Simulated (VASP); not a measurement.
# MoH3 (Pm-3n) in VASP: notebook

Runs on MoH3. Level: PBE. Tasks: relaxation of cell and atoms.

Program: VASP 6.6.1. These are calculated values, not measurements. Logs are shortened: lines on timing, memory, paths and dates and some standing lists are left out, and cuts for length are marked.

## Step 1: The cell of the first run

Symmetry: Pm-3n, No. 223, cubic system. Conventional cell: a = 4.132 Å, b = 4.132 Å, c = 4.132 Å, α = 90.00°, β = 90.00°, γ = 90.00°. Within 2.7 Å of H (site symmetry -4m2) lie 10 H at 2.07 to 2.53 Å and 4 Mo at 2.31 Å. Mo (site symmetry m-3) has 12 H at 2.31 Å within 3.1 Å.

## Step 2: Relaxation of cell and atoms, PBE

The input, INCAR:

```
ALGO     = Normal         # electronic algorithm
EDIFF    = 1E-7           # SCF threshold, eV
EDIFFG   = -0.08          # ionic threshold
ENCUT    = 500            # plane-wave cutoff, eV
GGA      = PE             # functional
GGA_COMPAT= F            
IBRION   = 2              # ionic algorithm
ISIF     = 3              # what is computed and relaxed
ISMEAR   = 0              # smearing method
LASPH    = T              # aspherical terms in the spheres
LCHARG   = F              # write CHGCAR
LREAL    = F              # projectors in reciprocal space
LWAVE    = F              # write WAVECAR
NELM     = 120            # most SCF steps
NELMIN   = 4            
NSW      = 36             # ionic steps
PREC     = Accurate       # precision mode
SIGMA    = 0.15           # smearing width, eV
```

The input, KPOINTS:

```
k-points
0
Gamma
  3 3 3
```

The input, POSCAR:

```
MoH3
1.0
    4.1322462200      0.0000000000      0.0000000000
    0.0000000000      4.1322462200      0.0000000000
    0.0000000000      0.0000000000      4.1322462200
H Mo
6 2
Direct
    0.0000000000      0.5000000000      0.7500000000
    0.0000000000      0.5000000000      0.2500000000
    0.2500000000      0.0000000000      0.5000000000
    0.7500000000      0.0000000000      0.5000000000
    0.5000000000      0.2500000000      0.0000000000
    0.5000000000      0.7500000000      0.0000000000
    0.5000000000      0.5000000000      0.5000000000
    0.0000000000      0.0000000000      0.0000000000
```

Potentials or basis: VASP PAW PBE potentials, release 64 (H, Mo_sv).

The run is started by

```
$ cat potpaw_PBE.64/H/POTCAR potpaw_PBE.64/Mo_sv/POTCAR > POTCAR
$ mpirun -np 1 vasp_std > vasp.out
```

OUTCAR:

```text
EDIFF = 1E-7
   EDIFFG = -0.08
   ENCUT = 500
   GGA = PE
   IBRION = 2
   ISIF = 3
   ISMEAR = 0
   LASPH = T
   LREAL = F
   NELM = 120
   NELMIN = 4
   NSW = 36
   PREC = Accurate

 ion  position               nearest neighbor table
   1  0.000  0.500  0.750-
   2  0.000  0.500  0.250-
   3  0.250  0.000  0.500-
   4  0.750  0.000  0.500-
   5  0.500  0.250  0.000-
   6  0.500  0.750  0.000-
   7  0.500  0.500  0.500-
   8  0.000  0.000  0.000-

  LATTYP: Found a simple cubic cell.
 ALAT       =     4.1322462200

  Lattice vectors:

 A1 = (   4.1322462200,   0.0000000000,   0.0000000000)
 A2 = (   0.0000000000,   4.1322462200,   0.0000000000)
 A3 = (   0.0000000000,   0.0000000000,   4.1322462200)

Analysis of symmetry for initial positions (statically):
=====================================================================
 Subroutine PRICEL returns:
 Original cell was already a primitive cell.

 Routine SETGRP: Setting up the symmetry group for a
 simple cubic supercell.

 Subroutine GETGRP returns: Found 48 space group operations
 (whereof 24 operations were pure point group operations)
 out of a pool of 48 trial point group operations.

The static configuration has the point symmetry T_h .
 The point group associated with its full space group is O_h .

Analysis of symmetry for dynamics (positions and initial velocities):
=====================================================================
 Subroutine PRICEL returns:
 Original cell was already a primitive cell.

 Routine SETGRP: Setting up the symmetry group for a
 simple cubic supercell.

 Subroutine GETGRP returns: Found 48 space group operations
 (whereof 24 operations were pure point group operations)
 out of a pool of 48 trial point group operations.

The dynamic configuration has the point symmetry T_h .
 The point group associated with its full space group is O_h .

 Subroutine INISYM returns: Found 48 space group operations
 (whereof 24 operations are pure point group operations),
 and found     1 'primitive' translations

----------------------------------------------------------------------------------------

                                     Primitive cell

  volume of cell :      70.5600

  direct lattice vectors                    reciprocal lattice vectors
     4.132246220  0.000000000  0.000000000     0.241999132  0.000000000  0.000000000
     0.000000000  4.132246220  0.000000000     0.000000000  0.241999132  0.000000000
     0.000000000  0.000000000  4.132246220     0.000000000  0.000000000  0.241999132

  length of vectors
     4.132246220  4.132246220  4.132246220     0.241999132  0.241999132  0.241999132

  position of ions in fractional coordinates (direct lattice)
     0.000000000  0.500000000  0.750000000
     0.000000000  0.500000000  0.250000000
     0.250000000  0.000000000  0.500000000
     0.750000000  0.000000000  0.500000000
     0.500000000  0.250000000  0.000000000
     0.500000000  0.750000000  0.000000000
     0.500000000  0.500000000  0.500000000
     0.000000000  0.000000000  0.000000000

  ion indices of the primitive-cell ions
   primitive index   ion index
                 1           1
                 2           2
                 3           3
                 4           4
                 5           5
                 6           6
                 7           7
                 8           8

----------------------------------------------------------------------------------------

 KPOINTS: k-points

Automatic generation of k-mesh.
 Grid dimensions read from file:
 generate k-points for:    3    3    3

 Generating k-lattice:

  Cartesian coordinates                     Fractional coordinates (reciprocal lattice)
     0.080666377  0.000000000  0.000000000     0.333333333  0.000000000  0.000000000
     0.000000000  0.080666377  0.000000000     0.000000000  0.333333333  0.000000000
     0.000000000  0.000000000  0.080666377     0.000000000  0.000000000  0.333333333

  Length of vectors
     0.080666377  0.080666377  0.080666377

  Shift w.r.t. Gamma in fractional coordinates (k-lattice)
     0.000000000  0.000000000  0.000000000

 Subroutine IBZKPT returns following result:
 ===========================================

 Found      4 irreducible k-points:

 Following reciprocal coordinates:
            Coordinates               Weight
  0.000000  0.000000  0.000000      1.000000
  0.333333  0.000000  0.000000      6.000000
  0.333333  0.333333  0.000000     12.000000
  0.333333  0.333333  0.333333      8.000000
   k-points           NKPTS =      4   k-points in BZ     NKDIM =      4   number of bands    NBANDS=     22
   number of dos      NEDOS =    301   number of ions     NIONS =      8
   total plane-waves  NPLWV =  27000
   dimension x,y,z NGX =    30 NGY =   30 NGZ =   30
   dimension x,y,z NGXF=    60 NGYF=   60 NGZF=   60
   ions per type =               6   2
   NGX,Y,Z   is equivalent  to a cutoff of  12.07, 12.07, 12.07 a.u.
   NGXF,Y,Z  is equivalent  to a cutoff of  24.14, 24.14, 24.14 a.u.
 SYSTEM =  unknown system
   PREC   = accura    normal or accurate (medium, high low for compatibility)
   ISTART =      0    job   : 0-new  1-cont  2-samecut
   ICHARG =      2    charge: 1-file 2-atom 10-const
   ISPIN  =      1    spin polarized calculation?
   LNONCOLLINEAR =      F non collinear calculations
   LSORBIT =      F    spin-orbit coupling
   LASPH  =      T    aspherical Exc in radial PAW
   ENCUT  =  500.0 eV  36.75 Ry    6.06 a.u.   7.53  7.53  7.53*2*pi/ulx,y,z
   NELM   =    120;   NELMIN=  4; NELMDL= -5     # of ELM steps
   EDIFF  = 0.1E-06   stopping-criterion for ELM
   LREAL  =      F    real-space projection
   EDIFFG = -.8E-01   stopping-criterion for IOM
   NSW    =     36    number of steps for IOM
   IBRION =      2    ionic relax: 0-MD 1-quasi-New 2-CG
   NFREE  =      1    steps in history (QN), initial steepest desc. (CG)
   ISIF   =      3    stress and relaxation
   ISYM   =      2    0-nonsym 1-usesym 2-fastsym
   POTIM  = 0.5000    time-step for ionic-motion
   TEBEG  =    0.0;   TEEND  =   0.0 temperature during run
   PSTRESS=    0.0 pullay stress
   NELECT =      34.0000    total number of electrons
   NUPDOWN=      -1.0000    fix difference up-down
   EMIN   =  10.00;   EMAX   =-10.00  energy-range for DOS
   EFERMI =   0.00;   METHOD = LEGACY
   ISMEAR =     0;   SIGMA  =   0.15  broadening in eV -4-tet -1-fermi 0-gaus
   EFERMI_NEDOS =   21; number of points for ismear=-14 and -15
   IALGO  =     38    algorithm
   IMIX   =      4    mixing-type and parameters
     AMIX     =   0.40;   BMIX     =  1.00
     AMIX_MAG =   1.60;   BMIX_MAG =  1.00
  volume/ion in A,a.u.               =       8.82        59.52
  Fermi-wavevector in a.u.,A,eV,Ry     =   1.283458  2.425384 22.412388  1.647264
  Thomas-Fermi vector in A             =   2.415709
   LORBIT       =      0    0 simple, 1 ext, 2 COOP (PROOUT), +10 PAW based schemes
   GGA     = PE    functional components
   LHFCALC =     F    Hartree Fock is set to
   AEXX    =    0.0000 exact exchange contribution
   IVDW    =     0    specifies the selected vdW correction
   LEPSILON=     F    determine dielectric tensor
   LRPA    =     F    only Hartree local field effects (RPA)
 conjugate gradient relaxation of ions
 non-spin polarized calculation
 Gauss-broadening in eV      SIGMA  =   0.15
  energy-cutoff  :      500.00
  volume of cell :       70.56
 maximum number of plane-waves:      1804
 NGX is ok and might be reduce to    30

--------------------------------------- Ionic step        1  -------------------------------------------

 number of electron      33.9999987 magnetization

 Free energy of the ion-electron system (eV)
  ---------------------------------------------------
  ext. energy  EPLUGINS =         0.00000000
  ---------------------------------------------------
  free energy    TOTEN  =       -35.62208419 eV

  energy without entropy =      -35.48808326  energy(sigma->0) =      -35.55508372

------------------------ aborting loop because EDIFF is reached ----------------------------------------

  FORCE on cell =-STRESS in cart. coord.  units (eV):
  Direction    XX          YY          ZZ          XY          YZ          ZX
  --------------------------------------------------------------------------------------
  -------------------------------------------------------------------------------------
  Total      -15.5062991    -15.5062991    -15.5062991     -0.0000000      0.0000000      0.0000000
  in kB     -352.0952501   -352.0952501   -352.0952501     -0.0000000      0.0000000      0.0000000
  external PRESSURE =    -352.0952501 kB  Pullay stress =       0.0000000 kB
[... 111 lines left out ...]
  energy  without entropy=      -39.1915985894  energy(sigma->0) =      -39.22402580

--------------------------------------- Ionic step        4  -------------------------------------------

 number of electron      34.0000000 magnetization

 Free energy of the ion-electron system (eV)
  ---------------------------------------------------
  ext. energy  EPLUGINS =         0.00000000
  ---------------------------------------------------
  free energy    TOTEN  =       -39.26195931 eV

  energy without entropy =      -39.19933111  energy(sigma->0) =      -39.23064521

 E-fermi :   9.7961     XC(G=0): -12.6568

 val. band max:        9.6716080227   @ k =   0.3333   0.3333   0.3333
 cond. band min:       9.9065364573   @ k =   0.3333   0.3333   0.3333
 fundamental gap:      0.2349284346
 Fermi energy:         9.7960634465

 k-point     1 :       0.0000    0.0000    0.0000
  band No.  band energies     occupation
      1     -51.5943      2.00000
      2     -51.4977      2.00000
      3     -25.8075      2.00000
      4     -25.8075      2.00000
      5     -25.8075      2.00000
      6     -25.4950      2.00000
[... 124 lines left out ...]
  FREE ENERGIE OF THE ION-ELECTRON SYSTEM (eV)
  ---------------------------------------------------
  free  energy   TOTEN  =       -39.2619593111 eV

  energy  without entropy=      -39.1993311051  energy(sigma->0) =      -39.23064521

 reached required accuracy - stopping structural energy minimisation
```

Wall time 70 s (1 thread of Intel Xeon 8481C, shared host); peak memory 0.17 GiB.

Results:

```
Free energy                           : -39.2620 eV
Relaxed volume                        : 5.88 Å³/atom
Relaxed cell                          : a = 3.609 Å, b = 3.609 Å, c = 3.609 Å, α = 90.00°, β = 90.00°, γ = 90.00°
Space group after relaxing (to 0.1 Å) : Pm-3n (No. 223)
Energy gained by relaxing             : 455.0 meV/atom
Ionic steps                           : 4
Pressure after relaxing               : 0.4 GPa
Band gap on the k mesh                : zero (bands 17 and 18 overlap by 0.67 eV)
```

The path:
```csv
step,energy change (eV),largest force (eV/Å),pressure (GPa),volume (Å³)
1,0.0000,0.0000,-35.21,70.56
2,-3.3115,0.0000,-17.56,52.56
3,-3.6344,0.0000,-2.69,47.76
4,-3.6399,0.0000,0.39,47.01
```

Final structure:
```
H Mo
1.0
     3.60904    0.00000    0.00000
     0.00000    3.60904    0.00000
     0.00000    0.00000    3.60904
H Mo
6 2
Cartesian
  0.0000 1.8045 2.7068
  0.0000 1.8045 0.9023
  0.9023 0.0000 1.8045
  2.7068 3.6090 1.8045
  1.8045 0.9023 0.0000
  1.8045 2.7068 0.0000
  1.8045 1.8045 1.8045
  3.6090 3.6090 0.0000
```

Caveat: the k points lie up to 0.58 Å⁻¹ apart in the final cell, too coarse for converged energies and pressures of a metal; the volume moved by over 15 % at a fixed basis, so the end points are rough.

## Step 3: Relaxation of cell and atoms, PBE

This run uses another cell than the first one, of 11.24 Å³/atom.

The input, INCAR:

```
SYSTEM = MoH3
  PREC = Accurate
  ENCUT = 500
  EDIFF = 1E-7
  ISMEAR = 0
  SIGMA = 0.15
  LREAL = .False.
  LASPH = .True.
  NELM = 120
  ALGO = Normal
  ISIF = 3
  LWAVE = .False.
  LCHARG = .False.
  GGA = PE
  IBRION = 2
  NSW = 36
  EDIFFG = -0.08
  GGA_COMPAT = .False.
  NELMIN = 4
```

The input, KPOINTS:

```
regular mesh
0
Gamma
  3 3 3
  0 0 0
```

The input, POSCAR:

```
MoH3
1.0
    4.4800061800      0.0000000000      0.0000000000
    0.0000000000      4.4800061800      0.0000000000
    0.0000000000      0.0000000000      4.4800061800
H Mo
6 2
Direct
    0.2500000000      0.0000000000      0.5000000000
    0.7500000000      0.0000000000      0.5000000000
    0.0000000000      0.5000000000      0.2500000000
    0.0000000000      0.5000000000      0.7500000000
    0.5000000000      0.7500000000      0.0000000000
    0.5000000000      0.2500000000      0.0000000000
    0.0000000000      0.0000000000      0.0000000000
    0.5000000000      0.5000000000      0.5000000000
```

Potentials or basis: VASP PAW PBE potentials, release 64 (H, Mo_sv).

The run is started by

```
$ cat potpaw_PBE.64/H/POTCAR potpaw_PBE.64/Mo_sv/POTCAR > POTCAR
$ mpirun -np 1 vasp_std > vasp.out
```

Run time: 40 s. Hardware: 1 thread of Intel Xeon 8481C, shared host; peak memory 0.21 GiB.

The run converged. Its results:

- Free energy: -39.2646 eV
- Relaxed volume: 5.90 Å³/atom
- Relaxed cell: a = 3.614 Å, b = 3.614 Å, c = 3.614 Å, α = 90.00°, β = 90.00°, γ = 90.00°
- Space group after relaxing (to 0.1 Å): Pm-3n (No. 223)
- Energy gained by relaxing: 983.0 meV/atom
- Ionic steps: 5
- Pressure after relaxing: -0.4 GPa
- Band gap on the k mesh: zero (bands 17 and 18 overlap by 0.66 eV)

The path:
```
step  energy change (eV)  largest force (eV/Å)  pressure (GPa)  volume (Å³)
   1              0.0000                0.0000          -33.74        89.92
   2             -5.9348                0.0000          -31.62        62.50
   3             -7.7601                0.0000          -10.71        50.07
   4             -7.8436                0.0000            5.52        45.90
   5             -7.8640                0.0000           -0.39        47.21
```

Final structure:
```xyz
8
Lattice="3.6141 0.0000 0.0000 0.0000 3.6141 0.0000 0.0000 0.0000 3.6141" Properties=species:S:1:pos:R:3 pbc="T T T"
H     0.9035    0.0000    1.8071
H     2.7106    0.0000    1.8071
H     0.0000    1.8071    0.9035
H     0.0000    1.8071    2.7106
H     1.8071    2.7106    0.0000
H     1.8071    0.9035    0.0000
Mo    0.0000    0.0000    0.0000
Mo    1.8071    1.8071    1.8071
```

Levels at points of the mesh, in eV from the Fermi level:
```csv
k point,band 15,band 16,band 17,band 18,band 19,band 20
"(0.00, 0.00, 0.00)",-1.12,-1.12,-1.12,-0.55,-0.55,1.45
```

Caveat: the k points lie up to 0.58 Å⁻¹ apart in the final cell, too coarse for converged energies and pressures of a metal; the volume moved by over 15 % at a fixed basis, so the end points are rough.

The gap in the log of VASP goes by the Fermi energy; the results here count the filled bands.